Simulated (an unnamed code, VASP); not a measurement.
# SrTe in VASP and in the unnamed code

```
CELL_PARAMETERS angstrom
0.00000 3.49288 3.49288
3.49288 0.00000 3.49288
3.49288 3.49288 0.00000
ATOMIC_POSITIONS crystal
Sr 0.00000 0.00000 0.00000
Te 0.75000 0.75000 0.75000
```

Alike in both runs: task single point; functional PBE; k mesh 4 × 4 × 4; occupations gaussian, width 0.1 eV; no spin polarisation.

|  | VASP | unnamed code |
| --- | --- | --- |
| version | VASP 6.6.1 | unnamed code |
| potentials or method | VASP PAW PBE potentials, release 64 (Sr_sv, Te), cutoff 500 eV | scalar-relativistic, plane waves, PAW |
| valence electrons in the cell | 16 | 26 |

|  | VASP | unnamed code | unnamed code less VASP |
| --- | --- | --- | --- |
| gap on the k mesh at the Fermi level (eV) | 3.00 | 3.01 | +0.013 |
| least direct gap on the mesh (eV) | 3.00 | 3.01 | +0.013 |
| pressure (GPa) | 6.5 | 6.4 | -0.12 |

With one functional, cell and mesh, what is left measures potentials, basis and numerics. VASP's potentials hold 16 valence electrons a cell and the unnamed code's 26, so a difference there can come from the potentials and not from the codes.

Neither program's run includes spin-orbit coupling.

Time and hardware:

|  | VASP | unnamed code |
| --- | --- | --- |
| wall time | not given | 1.7 s |
| run on | 1 core | 1 thread |
| processor | Intel Xeon 8259CL | not recorded |
| launch command | `mpirun -np 1 vasp_std > vasp.out` | `dft run input.yaml --threads 1 --pin off --max-ram 1331MiB --backend cpu --events-out ev --progress --plain --runs-dir out` |

Each time is that of a single run on a host shared with other jobs, which can slow it. A run may also have computed things that aren't shown. The unnamed code was a development build.
